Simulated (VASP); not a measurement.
A run of VASP 6.6.1:

Contents of INCAR:

```
SYSTEM = InP
ALGO = Normal ; EDIFF = 1E-6
ENCUT = 520 ; GGA = PE
ISIF = 2 ; ISMEAR = -1
LASPH = .True. ; LCHARG = .False.
LREAL = .False. ; LWAVE = .False.
NBANDS = 36 ; NELM = 100
PREC = Accurate ; SIGMA = 0.02
```

File KPOINTS:

```
k-points
0
Gamma
  6 5 1
  0 0 0
```

File POSCAR:

```
InP
1.0
    4.2139839818      0.0000000000      0.0000000000
    0.0000000000      5.9594732987      0.0000000000
    0.0000000000      0.0000000000     20.2140000000
In P
3 3
Direct
    0.2500000000      0.0903721929      0.4129478835
    0.7500000000      0.6663408171      0.5000060167
    0.2500000000      0.0903835182      0.5870511016
    0.7500000000      0.8721498653      0.3847462148
    0.2500000000      0.4085902605      0.4999979882
    0.7500000000      0.8721633461      0.6152507953
```

Potentials or basis: VASP PAW PBE potentials, release 64 (In_d, P).

Run with:

```sh
$ cat potpaw_PBE.64/In_d/POTCAR potpaw_PBE.64/P/POTCAR > POTCAR
$ mpirun -np 1 vasp_std > vasp.out
```

Hardware: 1 thread of Intel(R) Xeon(R) Platinum 8259CL CPU @ 2.50GHz (Skylake/Cascade Lake), on a shared host.

Q: How long does it take, and how much memory?

A: It took 5.8 min on 1 thread of Intel(R) Xeon(R) Platinum 8259CL CPU @ 2.50GHz (Skylake/Cascade Lake), with other jobs on the host, peak memory 0.58 GiB. Counts: scf iterations 25, k points 12.
